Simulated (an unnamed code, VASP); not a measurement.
CsBr in VASP and in the unnamed code

```xyz
2
Lattice="4.2966 0.0000 0.0000 0.0000 4.2966 0.0000 0.0000 0.0000 4.2966" Properties=species:S:1:pos:R:3 pbc="T T T"
Cs    0.0000    0.0000    0.0000
Br    2.1483    2.1483    2.1483
```

Change from the starting cell: volume scaled by 0.98.

Alike in both runs: task single point; functional PBE; k mesh 6 × 6 × 6; occupations fermi-dirac, width 0.05 eV; no spin polarisation.

|  | VASP | unnamed code |
| --- | --- | --- |
| version | VASP 6.6.1 | unnamed code |
| potentials or method | VASP PAW PBE potentials, release 64 (Cs_sv, Br), cutoff 500 eV | all-electron LAPW, scalar-relativistic |

The unnamed code gave:

```
gap on the k mesh at the Fermi level (eV) : 4.50
least direct gap on the mesh (eV)         : 4.50
pressure (GPa)                            : 0.9
```

Which values does VASP return?

gap on the k mesh at the Fermi level (eV): 4.49; least direct gap on the mesh (eV): 4.49; pressure (GPa): 1.0.

The unnamed code ran all-electron here, and VASP with PAW potentials.

Spin-orbit coupling is off throughout.

How long it took:

- unnamed code: 1.9 s of wall time on 1 thread of an AMD EPYC 9R45 (Zen 5), started by `dft run input.yaml --threads 1 --pin off --max-ram 3072MiB --backend cpu --events-out ev --progress --plain --runs-dir out`.

Each run was timed once on a shared host, so it is rough. A run may also have computed things that aren't shown. The unnamed code was a development build.
